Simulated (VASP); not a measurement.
# W12Cl in VASP: single point with PBE

Aim: the single point of W12Cl with PBE.

All numbers are computed with VASP 6.6.1; they aren't measurements. Logs are shortened: lines on timing, memory, paths and dates and some standing lists are left out, and cuts for length are marked.

### Step 1. The cell of the first run

The cell holds a slab with vacuum, 13 atoms: a = 5.514 Å, b = 5.514 Å, c = 19.856 Å, α = 90.00°, β = 90.00°, γ = 109.47°.

### Step 2. Single point, PBE

Contents of INCAR:

```
SYSTEM = W12Cl
ALGO = Normal ; DIPOL = 0.5 0.5 0.328
EDIFF = 1E-7 ; ENCUT = 520
GGA = PE ; IDIPOL = 3
ISIF = 2 ; ISMEAR = 0
LASPH = .TRUE. ; LCHARG = .FALSE.
LDIPOL = .TRUE. ; LREAL = .FALSE.
LWAVE = .FALSE. ; NBANDS = 100
NELM = 80 ; PREC = Accurate
SIGMA = 0.1
```

Contents of KPOINTS:

```
k-points
0
G
  5 5 1
  0 0 0
```

Contents of POSCAR:

```
W12Cl
1.0
    5.5143287209      0.0000000000      0.0000000000
   -1.8381095736      5.1989589763      0.0000000000
    0.0000000000      0.0000000000     19.8562160851
W Cl
12 1
Direct
    0.2500000000      0.2500000000      0.2014482509
    0.2500000000      0.7500000000      0.2014482509
    0.7500000000      0.2500000000      0.2014482509
    0.7500000000      0.7500000000      0.2014482509
    0.0000000000      0.0000000000      0.3111437105
    0.0000000000      0.5000000000      0.3111437105
    0.5000000000      0.0000000000      0.3111437105
    0.5000000000      0.5000000000      0.3111437105
    0.2500000000      0.2500000000      0.4208362786
    0.2500000000      0.7500000000      0.4208362786
    0.7500000000      0.2500000000      0.4208362786
    0.7500000000      0.7500000000      0.4208362786
    0.2500000000      0.5000000000      0.5260581168
```

Potentials or basis: VASP PAW PBE potentials, release 64 (W_sv, Cl).

Launch:

```bash
$ cat potpaw_PBE.64/W_sv/POTCAR potpaw_PBE.64/Cl/POTCAR > POTCAR
$ mpirun -np 1 vasp_std > vasp.out
```

OUTCAR:

```text
SYSTEM = W12Cl
   EDIFF = 1E-7
   ENCUT = 520
   GGA = PE
   ISIF = 2
   ISMEAR = 0
   LASPH = .TRUE.
   LREAL = .FALSE.
   NELM = 80
   PREC = Accurate

 ion  position               nearest neighbor table
   1  0.250  0.250  0.201-   5 2.70   8 2.70   2 2.76   2 2.76   3 2.76   3 2.76   7 3.13   6 3.13
                             4 3.18   4 3.18
   2  0.250  0.750  0.201-   6 2.70   7 2.70   1 2.76   1 2.76   4 2.76   4 2.76   5 3.13   8 3.13
                             3 3.18   3 3.18
   3  0.750  0.250  0.201-   6 2.70   7 2.70   4 2.76   4 2.76   1 2.76   1 2.76   5 3.13   8 3.13
                             2 3.18   2 3.18
   4  0.750  0.750  0.201-   5 2.70   8 2.70   3 2.76   3 2.76   2 2.76   2 2.76   7 3.13   6 3.13
                             1 3.18   1 3.18
   5  0.000  0.000  0.311-   9 2.70  12 2.70   1 2.70   4 2.70   6 2.76   6 2.76   7 2.76   7 2.76
                            11 3.13  10 3.13   3 3.13   2 3.13   8 3.18   8 3.18
   6  0.000  0.500  0.311-  10 2.70  11 2.70   2 2.70   3 2.70   5 2.76   5 2.76   8 2.76   8 2.76
                             9 3.13  12 3.13   1 3.13   4 3.13   7 3.18   7 3.18
   7  0.500  0.000  0.311-  10 2.70  11 2.70   2 2.70   3 2.70   8 2.76   8 2.76   5 2.76   5 2.76
                             9 3.13  12 3.13   1 3.13   4 3.13   6 3.18   6 3.18
   8  0.500  0.500  0.311-   9 2.70  12 2.70   1 2.70   4 2.70   7 2.76   7 2.76   6 2.76   6 2.76
                            11 3.13  10 3.13   3 3.13   2 3.13   5 3.18   5 3.18
   9  0.250  0.250  0.421-  13 2.50   8 2.70   5 2.70  10 2.76  10 2.76  11 2.76  11 2.76   6 3.13
                             7 3.13  12 3.18  12 3.18
  10  0.250  0.750  0.421-  13 2.50   7 2.70   6 2.70   9 2.76   9 2.76  12 2.76  12 2.76   8 3.13
                             5 3.13  11 3.18  11 3.18
  11  0.750  0.250  0.421-   6 2.70   7 2.70  12 2.76  12 2.76   9 2.76   9 2.76   5 3.13   8 3.13
                            10 3.18  10 3.18
  12  0.750  0.750  0.421-   5 2.70   8 2.70  11 2.76  11 2.76  10 2.76  10 2.76   7 3.13   6 3.13
                             9 3.18   9 3.18
  13  0.250  0.500  0.526-   9 2.50  10 2.50

  LATTYP: Found a base centered orthorhombic cell.
 ALAT       =     6.3673983428
 B/A-ratio  =     1.4142135624
 C/A-ratio  =     3.1184190176

  Lattice vectors:

 A1 = (   5.5143287209,   0.0000000000,   0.0000000000)
 A2 = (  -1.8381095736,   5.1989589763,   0.0000000000)
 A3 = (   0.0000000000,   0.0000000000,  19.8562160851)

Analysis of symmetry for initial positions (statically):
=====================================================================
 Subroutine PRICEL returns:
 Original cell was already a primitive cell.

 Routine SETGRP: Setting up the symmetry group for a
 base centered orthorhombic supercell.

 Subroutine GETGRP returns: Found  2 space group operations
 (whereof  1 operations were pure point group operations)
 out of a pool of  8 trial point group operations.

The static configuration has the point symmetry C_1 .
 The point group associated with its full space group is C_2 .

Analysis of symmetry for dynamics (positions and initial velocities):
=====================================================================
 Subroutine PRICEL returns:
 Original cell was already a primitive cell.

 Routine SETGRP: Setting up the symmetry group for a
 base centered orthorhombic supercell.

 Subroutine GETGRP returns: Found  2 space group operations
 (whereof  1 operations were pure point group operations)
 out of a pool of  8 trial point group operations.

The dynamic configuration has the point symmetry C_1 .
 The point group associated with its full space group is C_2 .

 Subroutine INISYM returns: Found  2 space group operations
 (whereof  1 operations are pure point group operations),
 and found     1 'primitive' translations

----------------------------------------------------------------------------------------

                                     Primitive cell

  volume of cell :     569.2533

  direct lattice vectors                    reciprocal lattice vectors
     5.514328721  0.000000000  0.000000000     0.181345736  0.064115400  0.000000000
    -1.838109574  5.198958976  0.000000000     0.000000000  0.192346199  0.000000000
     0.000000000  0.000000000 19.856216085     0.000000000  0.000000000  0.050362063

  length of vectors
     5.514328721  5.514328721 19.856216085     0.192346199  0.192346199  0.050362063

  position of ions in fractional coordinates (direct lattice)
     0.250000000  0.250000000  0.201448251
     0.250000000  0.750000000  0.201448251
[... 60 lines left out ...]
  0.000000  0.400000  0.000000      2.000000
  0.200000  0.200000  0.000000      2.000000
  0.400000  0.200000  0.000000      2.000000
  0.200000  0.400000  0.000000      2.000000
 -0.400000  0.200000  0.000000      2.000000
  0.200000 -0.400000  0.000000      2.000000
 -0.200000  0.200000  0.000000      2.000000
  0.400000  0.400000  0.000000      2.000000
 -0.400000  0.400000  0.000000      2.000000
   k-points           NKPTS =     13   k-points in BZ     NKDIM =     13   number of bands    NBANDS=    100
   number of dos      NEDOS =    301   number of ions     NIONS =     13
   total plane-waves  NPLWV = 264600
   dimension x,y,z NGX =    42 NGY =   42 NGZ =  150
   dimension x,y,z NGXF=    84 NGYF=   84 NGZF=  300
   ions per type =              12   1
   NGX,Y,Z   is equivalent  to a cutoff of  12.66, 12.66, 12.56 a.u.
   NGXF,Y,Z  is equivalent  to a cutoff of  25.32, 25.32, 25.12 a.u.
 SYSTEM =  W12Cl
   PREC   = accura    normal or accurate (medium, high low for compatibility)
   ISTART =      0    job   : 0-new  1-cont  2-samecut
   ICHARG =      2    charge: 1-file 2-atom 10-const
   ISPIN  =      1    spin polarized calculation?
   LNONCOLLINEAR =      F non collinear calculations
   LSORBIT =      F    spin-orbit coupling
   LASPH  =      T    aspherical Exc in radial PAW
   ENCUT  =  520.0 eV  38.22 Ry    6.18 a.u.  10.25 10.25 36.92*2*pi/ulx,y,z
   NELM   =     80;   NELMIN=  2; NELMDL= -5     # of ELM steps
   EDIFF  = 0.1E-06   stopping-criterion for ELM
   LREAL  =      F    real-space projection
   EDIFFG = 0.1E-05   stopping-criterion for IOM
   NSW    =      0    number of steps for IOM
   IBRION =     -1    ionic relax: 0-MD 1-quasi-New 2-CG
   NFREE  =      0    steps in history (QN), initial steepest desc. (CG)
   ISIF   =      2    stress and relaxation
   ISYM   =      2    0-nonsym 1-usesym 2-fastsym
   POTIM  = 0.5000    time-step for ionic-motion
   TEBEG  =    0.0;   TEEND  =   0.0 temperature during run
   PSTRESS=    0.0 pullay stress
   NELECT =     175.0000    total number of electrons
   NUPDOWN=      -1.0000    fix difference up-down
   EMIN   =  10.00;   EMAX   =-10.00  energy-range for DOS
   EFERMI =   0.00;   METHOD = LEGACY
   ISMEAR =     0;   SIGMA  =   0.10  broadening in eV -4-tet -1-fermi 0-gaus
   EFERMI_NEDOS =   21; number of points for ismear=-14 and -15
   IALGO  =     38    algorithm
   IMIX   =      4    mixing-type and parameters
     AMIX     =   0.40;   BMIX     =  1.00
     AMIX_MAG =   1.60;   BMIX_MAG =  1.00
  volume/ion in A,a.u.               =      43.79       295.50
  Fermi-wavevector in a.u.,A,eV,Ry     =   1.104890  2.087939 16.609743  1.220782
  Thomas-Fermi vector in A             =   2.241369
   LORBIT       =      0    0 simple, 1 ext, 2 COOP (PROOUT), +10 PAW based schemes
   GGA     = PE    functional components
   LHFCALC =     F    Hartree Fock is set to
   AEXX    =    0.0000 exact exchange contribution
   IVDW    =     0    specifies the selected vdW correction
   LEPSILON=     F    determine dielectric tensor
   LRPA    =     F    only Hartree local field effects (RPA)
 non-spin polarized calculation
 Gauss-broadening in eV      SIGMA  =   0.10
  energy-cutoff  :      520.00
  volume of cell :      569.25
 maximum number of plane-waves:     15340
 NGX is ok and might be reduce to    42

 dipolmoment           0.000000      0.000000      0.830304 electrons x Angstroem

 number of electron     175.0000028 magnetization

 dipolmoment           0.000000      0.000000     -0.010711 electrons x Angstroem

 Free energy of the ion-electron system (eV)
  ---------------------------------------------------
  ext. energy  EPLUGINS =         0.00000000
  ---------------------------------------------------
  free energy    TOTEN  =      -147.59719965 eV

  energy without entropy =     -147.53660055  energy(sigma->0) =     -147.56690010

 E-fermi :   0.9796     XC(G=0):  -5.9077

 val. band max:        0.9789408957   @ k =  -0.4000   0.4000   0.0000
 cond. band min:       0.9974553595   @ k =  -0.4000   0.2000   0.0000
 fundamental gap:      0.0185144638
 Fermi energy:         0.9796295850

 k-point     1 :       0.0000    0.0000    0.0000
  band No.  band energies     occupation
      1     -73.1391      2.00000
      2     -73.0570      2.00000
      3     -73.0550      2.00000
      4     -73.0197      2.00000
      5     -72.9893      2.00000
      6     -72.9468      2.00000
[... 1315 lines left out ...]
     98       2.2592      0.00000
     99       2.3089      0.00000
 [bands above 99 left out]

------------------------ aborting loop because EDIFF is reached ----------------------------------------

 vacuum level on the upper side and lower side of the slab       (xc-potential included)        -0.088        -0.013

  FORCE on cell =-STRESS in cart. coord.  units (eV):
  Direction    XX          YY          ZZ          XY          YZ          ZX
  --------------------------------------------------------------------------------------
  -------------------------------------------------------------------------------------
  Total       -9.6702018    -13.1378250      1.3263327     -3.4993008      0.0000000      0.0000000
  in kB      -27.2170208    -36.9767318      3.7329961     -9.8488682      0.0000000      0.0000000
  external PRESSURE =     -20.1535855 kB  Pullay stress =       0.0000000 kB

 VOLUME and BASIS-vectors are now :
 -----------------------------------------------------------------------------
  energy-cutoff  :      520.00
  volume of cell :      569.25
      direct lattice vectors                 reciprocal lattice vectors
     5.514328721  0.000000000  0.000000000     0.181345736  0.064115400  0.000000000
    -1.838109574  5.198958976  0.000000000     0.000000000  0.192346199  0.000000000
     0.000000000  0.000000000 19.856216085     0.000000000  0.000000000  0.050362063

 POSITION                                       TOTAL-FORCE (eV/Angst)
 -----------------------------------------------------------------------------------
      0.91905      1.29974      4.00000         0.032670     -0.018294     -0.014154
      0.00000      3.89922      4.00000        -0.032670      0.018294     -0.014154
      3.67622      1.29974      4.00000         0.097285     -0.109174     -0.056035
      2.75716      3.89922      4.00000        -0.097285      0.109174     -0.056035
      0.00000      0.00000      6.17814         0.107692     -0.198457     -0.055523
     -0.91905      2.59948      6.17814        -0.083121     -0.033532     -0.135631
      2.75716      0.00000      6.17814        -0.107692      0.198457     -0.055523
      1.83811      2.59948      6.17814         0.083121      0.033532     -0.135631
      0.91905      1.29974      8.35622         0.426800     -0.382880      0.694555
      0.00000      3.89922      8.35622        -0.426800      0.382880      0.694555
      3.67622      1.29974      8.35622        -0.294770      0.040378     -0.443343
      2.75716      3.89922      8.35622         0.294770     -0.040378     -0.443343
      0.45953      2.59948     10.44552         0.000000      0.000000      0.020262
 -----------------------------------------------------------------------------------
    total drift:                               -0.000000     -0.000000      0.000846

  FREE ENERGIE OF THE ION-ELECTRON SYSTEM (eV)
  ---------------------------------------------------
  free  energy   TOTEN  =      -147.5971996539 eV

  energy  without entropy=     -147.5366005512  energy(sigma->0) =     -147.56690010

 vacuum level on the upper side and lower side of the slab         5.741         5.798
```

It took 68 min on 1 thread of Intel Xeon 8259CL, shared host; peak memory 0.87 GiB.

What came out:

```yaml
Free_energy: -147.5972 eV
Largest_force: 0.901 eV/Å
Band_gap_on_the_k_mesh: zero (an odd number of electrons rules out a gap without spin polarisation)
```

Forces in eV/Å, atoms in the order of the input:
```
W    0.033 -0.018 -0.014
W   -0.033  0.018 -0.014
W    0.097 -0.109 -0.056
W   -0.097  0.109 -0.056
W    0.108 -0.198 -0.056
W   -0.083 -0.034 -0.136
W   -0.108  0.198 -0.056
W    0.083  0.034 -0.136
W    0.427 -0.383  0.695
W   -0.427  0.383  0.695
W   -0.295  0.040 -0.443
W    0.295 -0.040 -0.443
Cl   0.000  0.000  0.020
```

Caveat: spin-orbit coupling is left out, which moves the levels of the heavy elements.
